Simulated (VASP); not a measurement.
# W (Im-3m) in VASP: single point with LDA

Aim: the single point of W with LDA.

Everything below comes from runs of VASP 6.6.1. Logs are shortened: lines on timing, memory, paths and dates and some standing lists are left out, and cuts for length are marked.

## 1. The cell of the first run

It takes space group Im-3m (No. 229, cubic). The conventional cell has a = 3.027 Å, b = 3.027 Å, c = 3.027 Å, α = 90.00°, β = 90.00°, γ = 90.00°. W (site symmetry m-3m) has 14 W at 2.62 to 3.03 Å within 3.5 Å.

## 2. Single point, LDA

INCAR reads:

```
PREC = Accurate ; ENCUT = 500
EDIFF = 1E-6 ; ISMEAR = 1
SIGMA = 0.005 ; LREAL = False
LASPH = True ; NELM = 120
ALGO = Normal ; ISIF = 2
LWAVE = False ; LCHARG = True
LELF = True ; LVHAR = True
NBANDS = 13 ; GGA_COMPAT = False
```

KPOINTS reads:

```
regular mesh
0
Gamma
  19 19 19
```

POSCAR reads:

```
W
1.0
   -1.5133235099      1.5133235099      1.5133235099
    1.5133235099     -1.5133235099      1.5133235099
    1.5133235099      1.5133235099     -1.5133235099
W
1
Direct
    0.0000000000      0.0000000000      0.0000000000
```

Potentials or basis: VASP PAW LDA potentials, release 64 (W_sv).

The run is started by

```console
$ cat potpaw_LDA.64/W_sv/POTCAR > POTCAR
$ mpirun -np 1 vasp_std > vasp.out
```

OUTCAR:

```text
PREC = Accurate
   ENCUT = 500
   EDIFF = 1E-6
   ISMEAR = 1
   LREAL = False
   LASPH = True
   NELM = 120
   ISIF = 2

 ion  position               nearest neighbor table
   1  0.000  0.000  0.000-

  LATTYP: Found a body centered cubic cell.
 ALAT       =     3.0266470198

  Lattice vectors:

 A1 = (  -1.5133235099,   1.5133235099,   1.5133235099)
 A2 = (   1.5133235099,  -1.5133235099,   1.5133235099)
 A3 = (   1.5133235099,   1.5133235099,  -1.5133235099)

Analysis of symmetry for initial positions (statically):
=====================================================================
 Subroutine PRICEL returns:
 Original cell was already a primitive cell.

 Routine SETGRP: Setting up the symmetry group for a
 body centered cubic supercell.

 Subroutine GETGRP returns: Found 48 space group operations
 (whereof 48 operations were pure point group operations)
 out of a pool of 48 trial point group operations.

The static configuration has the point symmetry O_h .

Analysis of symmetry for dynamics (positions and initial velocities):
=====================================================================
 Subroutine PRICEL returns:
 Original cell was already a primitive cell.

 Routine SETGRP: Setting up the symmetry group for a
 body centered cubic supercell.

 Subroutine GETGRP returns: Found 48 space group operations
 (whereof 48 operations were pure point group operations)
 out of a pool of 48 trial point group operations.

The dynamic configuration has the point symmetry O_h .

 Subroutine INISYM returns: Found 48 space group operations
 (whereof 48 operations are pure point group operations),
 and found     1 'primitive' translations

----------------------------------------------------------------------------------------

                                     Primitive cell

  volume of cell :      13.8629

  direct lattice vectors                    reciprocal lattice vectors
    -1.513323510  1.513323510  1.513323510     0.000000000  0.330398620  0.330398620
     1.513323510 -1.513323510  1.513323510     0.330398620  0.000000000  0.330398620
     1.513323510  1.513323510 -1.513323510     0.330398620  0.330398620  0.000000000

  length of vectors
     2.621153207  2.621153207  2.621153207     0.467254210  0.467254210  0.467254210

  position of ions in fractional coordinates (direct lattice)
     0.000000000  0.000000000  0.000000000

  ion indices of the primitive-cell ions
   primitive index   ion index
                 1           1

----------------------------------------------------------------------------------------

 KPOINTS: regular mesh

Automatic generation of k-mesh.
 Grid dimensions read from file:
 generate k-points for:   19   19   19

 Generating k-lattice:

  Cartesian coordinates                     Fractional coordinates (reciprocal lattice)
     0.000000000  0.017389401  0.017389401     0.052631579  0.000000000  0.000000000
     0.017389401  0.000000000  0.017389401     0.000000000  0.052631579  0.000000000
     0.017389401  0.017389401  0.000000000     0.000000000  0.000000000  0.052631579

  Length of vectors
     0.024592327  0.024592327  0.024592327

  Shift w.r.t. Gamma in fractional coordinates (k-lattice)
     0.000000000  0.000000000  0.000000000

 Subroutine IBZKPT returns following result:
 ===========================================

 Found    220 irreducible k-points:

 Following reciprocal coordinates:
            Coordinates               Weight
  0.000000  0.000000  0.000000      1.000000
  0.052632  0.000000  0.000000     12.000000
  0.105263  0.000000  0.000000     12.000000
  0.157895  0.000000  0.000000     12.000000
  0.210526  0.000000  0.000000     12.000000
  0.263158  0.000000  0.000000     12.000000
[... 16 lines left out ...]
  0.263158  0.105263  0.000000     48.000000
  0.315789  0.105263 -0.000000     48.000000
 [... further k-points ...]
   k-points           NKPTS =    220   k-points in BZ     NKDIM =    220   number of bands    NBANDS=     13
   number of dos      NEDOS =    301   number of ions     NIONS =      1
   total plane-waves  NPLWV =   8000
   dimension x,y,z NGX =    20 NGY =   20 NGZ =   20
   dimension x,y,z NGXF=    40 NGYF=   40 NGZF=   40
   ions per type =               1
   NGX,Y,Z   is equivalent  to a cutoff of  12.68, 12.68, 12.68 a.u.
   NGXF,Y,Z  is equivalent  to a cutoff of  25.37, 25.37, 25.37 a.u.
 SYSTEM =  unknown system
   PREC   = accura    normal or accurate (medium, high low for compatibility)
   ISTART =      0    job   : 0-new  1-cont  2-samecut
   ICHARG =      2    charge: 1-file 2-atom 10-const
   ISPIN  =      1    spin polarized calculation?
   LNONCOLLINEAR =      F non collinear calculations
   LSORBIT =      F    spin-orbit coupling
   LASPH  =      T    aspherical Exc in radial PAW
   ENCUT  =  500.0 eV  36.75 Ry    6.06 a.u.   4.78  4.78  4.78*2*pi/ulx,y,z
   NELM   =    120;   NELMIN=  2; NELMDL= -5     # of ELM steps
   EDIFF  = 0.1E-05   stopping-criterion for ELM
   LREAL  =      F    real-space projection
   EDIFFG = 0.1E-04   stopping-criterion for IOM
   NSW    =      0    number of steps for IOM
   IBRION =     -1    ionic relax: 0-MD 1-quasi-New 2-CG
   NFREE  =      0    steps in history (QN), initial steepest desc. (CG)
   ISIF   =      2    stress and relaxation
   ISYM   =      2    0-nonsym 1-usesym 2-fastsym
   POTIM  = 0.5000    time-step for ionic-motion
   TEBEG  =    0.0;   TEEND  =   0.0 temperature during run
   PSTRESS=    0.0 pullay stress
   NELECT =      14.0000    total number of electrons
   NUPDOWN=      -1.0000    fix difference up-down
   EMIN   =  10.00;   EMAX   =-10.00  energy-range for DOS
   EFERMI =   0.00;   METHOD = LEGACY
   ISMEAR =     1;   SIGMA  =   0.01  broadening in eV -4-tet -1-fermi 0-gaus
   EFERMI_NEDOS =   21; number of points for ismear=-14 and -15
   IALGO  =     38    algorithm
   IMIX   =      4    mixing-type and parameters
     AMIX     =   0.40;   BMIX     =  1.00
     AMIX_MAG =   1.60;   BMIX_MAG =  1.00
  volume/ion in A,a.u.               =      13.86        93.55
  Fermi-wavevector in a.u.,A,eV,Ry     =   1.642476  3.103830 36.704816  2.697728
  Thomas-Fermi vector in A             =   2.732772
   LORBIT       =      0    0 simple, 1 ext, 2 COOP (PROOUT), +10 PAW based schemes
   GGA     = CA    functional components
   LHFCALC =     F    Hartree Fock is set to
   AEXX    =    0.0000 exact exchange contribution
   IVDW    =     0    specifies the selected vdW correction
   LEPSILON=     F    determine dielectric tensor
   LRPA    =     F    only Hartree local field effects (RPA)
 non-spin polarized calculation
 Methfessel and Paxton  Order N= 1 SIGMA  =   0.01
  energy-cutoff  :      500.00
  volume of cell :       13.86
 maximum number of plane-waves:       370
   NGX =  9   NGY =  9   NGZ =  9

 number of electron      14.0000004 magnetization

 Free energy of the ion-electron system (eV)
  ---------------------------------------------------
  ext. energy  EPLUGINS =         0.00000000
  ---------------------------------------------------
  free energy    TOTEN  =       -13.89002277 eV

  energy without entropy =      -13.89002268  energy(sigma->0) =      -13.89002274

 E-fermi :  13.3883     XC(G=0): -14.5971

 val. band max:       13.3847767027   @ k =  -0.4737   0.4737   0.2105
 cond. band min:      13.4071702896   @ k =  -0.2105   0.2105   0.1053
 fundamental gap:      0.0223935869
 Fermi energy:        13.3882547832

 k-point     1 :       0.0000    0.0000    0.0000
  band No.  band energies     occupation
      1     -60.2358      2.00000
      2     -23.7793      2.00000
      3     -23.7793      2.00000
      4     -23.7793      2.00000
      5       3.1417      2.00000
      6      11.8674      2.00000
      7      11.8674      2.00000
      8      11.8674      2.00000
      9      15.8942      0.00000
     10      15.8942      0.00000
     11      28.2304      0.00000
     12      28.2304      0.00000
     13      28.2304      0.00000

 k-point     2 :       0.0526    0.0000    0.0000
  band No.  band energies     occupation
      1     -60.2292      2.00000
      2     -23.8403      2.00000
      3     -23.7976      2.00000
      4     -23.7798      2.00000
      5       3.3026      2.00000
      6      11.7665      2.00000
      7      11.8463      2.00000
      8      12.0231      2.00000
      9      15.7210      0.00000
     10      15.8926      0.00000
     11      28.3759      0.00000
     12      28.4966      0.00000
     13      28.6637      0.00000

 k-point     3 :       0.1053    0.0000    0.0000
  band No.  band energies     occupation
      1     -60.2099      2.00000
      2     -24.0142      2.00000
      3     -23.8501      2.00000
      4     -23.7813      2.00000
      5       3.7646      2.00000
      6      11.4870      2.00000
      7      11.7561      2.00000
      8      12.4854      2.00000
      9      15.3487      0.00000
     10      15.8967      0.00000
     11      28.7616      0.00000
     12      29.2708      0.00000
     13      29.8021      0.00000

 k-point     4 :       0.1579    0.0000    0.0000
  band No.  band energies     occupation
      1     -60.1802      2.00000
      2     -24.2761      2.00000
      3     -23.9303      2.00000
      4     -23.7837      2.00000
      5       4.4605      2.00000
      6      11.0860      2.00000
      7      11.5565      2.00000
      8      13.2397      2.00000
      9      15.0668      0.00000
     10      15.9277      0.00000
     11      29.2038      0.00000
     12      30.4930      0.00000
     13      31.2148      0.00000

 k-point     5 :       0.2105    0.0000    0.0000
  band No.  band energies     occupation
      1     -60.1431      2.00000
      2     -24.5915      2.00000
      3     -24.0287      2.00000
      4     -23.7867      2.00000
      5       5.2615      2.00000
      6      10.6300      2.00000
      7      11.3210      2.00000
      8      14.2616      0.00000
      9      15.0467      0.00000
     10      16.0096      0.00000
     11      29.3194      0.00000
     12      32.0907      0.00000
     13      32.0980      0.00000

 k-point     6 :       0.2632    0.0000    0.0000
  band No.  band energies     occupation
      1     -60.1025      2.00000
      2     -24.9224      2.00000
      3     -24.1339      2.00000
      4     -23.7901      2.00000
      5       5.9565      2.00000
      6      10.1773      2.00000
      7      11.3055      2.00000
      8      15.2610      0.00000
      9      15.5132      0.00000
     10      16.1576      0.00000
     11      28.7648      0.00000
     12      31.6079      0.00000
     13      33.9955      0.00000

 k-point     7 :       0.3158    0.0000    0.0000
  band No.  band energies     occupation
      1     -60.0627      2.00000
      2     -25.2333      2.00000
      3     -24.2346      2.00000
      4     -23.7934      2.00000
      5       6.3284      2.00000
      6       9.7723      2.00000
      7      11.7732      2.00000
      8      15.5924      0.00000
      9      16.3707      0.00000
     10      16.9357      0.00000
     11      27.7463      0.00000
     12      30.2649      0.00000
     13      36.1442      0.00000
[... 193 lines left out ...]
 k-point    20 :       0.1053    0.1053    0.0000
  band No.  band energies     occupation
      1     -60.1636      2.00000
      2     -24.4109      2.00000
      3     -23.9321      2.00000
      4     -23.8368      2.00000
      5       4.8628      2.00000
      6      11.0414      2.00000
      7      11.1767      2.00000
      8      13.8152      0.00000
      9      14.7528      0.00000
     10      16.1718      0.00000
     11      29.5916      0.00000
     12      30.8920      0.00000
     13      31.7367      0.00000

 k-point    21 :       0.1579    0.1053    0.0000
  band No.  band energies     occupation
      1     -60.1284      2.00000
      2     -24.6868      2.00000
      3     -24.0303      2.00000
      4     -23.8547      2.00000
      5       5.6523      2.00000
      6      10.6424      2.00000
      7      10.8827      2.00000
      8      14.6448      0.00000
      9      14.9210      0.00000
     10      16.3862      0.00000
     11      29.9734      0.00000
     12      31.1380      0.00000
     13      32.6853      0.00000

 k-point    22 :       0.2105    0.1053    0.0000
  band No.  band energies     occupation
      1     -60.0899      2.00000
      2     -24.9732      2.00000
      3     -24.1500      2.00000
      4     -23.8643      2.00000
      5       6.3729      2.00000
      6      10.2050      2.00000
      7      10.8163      2.00000
      8      14.8006      0.00000
      9      16.2278      0.00000
     10      16.5990      0.00000
     11      29.2148      0.00000
     12      31.2949      0.00000
     13      33.4289      0.00000

 k-point    23 :       0.2632    0.1053    0.0000
  band No.  band energies     occupation
      1     -60.0523      2.00000
      2     -25.2415      2.00000
      3     -24.2693      2.00000
      4     -23.8711      2.00000
      5       6.7809      2.00000
      6       9.8300      2.00000
      7      11.1796      2.00000
      8      15.1365      0.00000
      9      16.7766      0.00000
     10      17.7033      0.00000
     11      28.0743      0.00000
     12      30.4093      0.00000
     13      34.8077      0.00000

 k-point    24 :       0.3158    0.1053   -0.0000
  band No.  band energies     occupation
      1     -60.0197      2.00000
      2     -25.4663      2.00000
      3     -24.3725      2.00000
      4     -23.8762      2.00000
      5       6.8386      2.00000
      6       9.5401      2.00000
      7      11.9760      2.00000
      8      15.5309      0.00000
      9      16.9545      0.00000
     10      19.2099      0.00000
     11      27.0825      0.00000
     12      28.9068      0.00000
     13      34.1991      0.00000

 [... further k-points ...]
[... 5 lines left out ...]
  --------------------------------------------------------------------------------------
  -------------------------------------------------------------------------------------
  Total        4.0829460      4.0829460      4.0829460     -0.0000000      0.0000000     -0.0000000
  in kB      471.8770909    471.8770909    471.8770909     -0.0000000      0.0000000     -0.0000000
  external PRESSURE =     471.8770909 kB  Pullay stress =       0.0000000 kB

 VOLUME and BASIS-vectors are now :
 -----------------------------------------------------------------------------
  energy-cutoff  :      500.00
  volume of cell :       13.86
      direct lattice vectors                 reciprocal lattice vectors
    -1.513323510  1.513323510  1.513323510     0.000000000  0.330398620  0.330398620
     1.513323510 -1.513323510  1.513323510     0.330398620  0.000000000  0.330398620
     1.513323510  1.513323510 -1.513323510     0.330398620  0.330398620  0.000000000

 POSITION                                       TOTAL-FORCE (eV/Angst)
 -----------------------------------------------------------------------------------
      0.00000      0.00000      0.00000         0.000000      0.000000      0.000000
 -----------------------------------------------------------------------------------
    total drift:                                0.000000     -0.000000     -0.000000

  FREE ENERGIE OF THE ION-ELECTRON SYSTEM (eV)
  ---------------------------------------------------
  free  energy   TOTEN  =       -13.8900227749 eV

  energy  without entropy=      -13.8900226769  energy(sigma->0) =      -13.89002274
```

It took 18 s on 1 thread of Intel Xeon (Emerald Rapids), shared host; peak memory 0.15 GiB.

Results:

```yaml
Free_energy: -13.8900 eV
Pressure: 47.2 GPa
Band_gap_on_the_k_mesh: zero (bands 7 and 8 overlap by 7.29 eV)
```

Caveat: the cell stands under pressure; spin-orbit coupling is left out, which moves the levels of the heavy elements.

The gap in the log of VASP goes by the Fermi energy; the results here count the filled bands.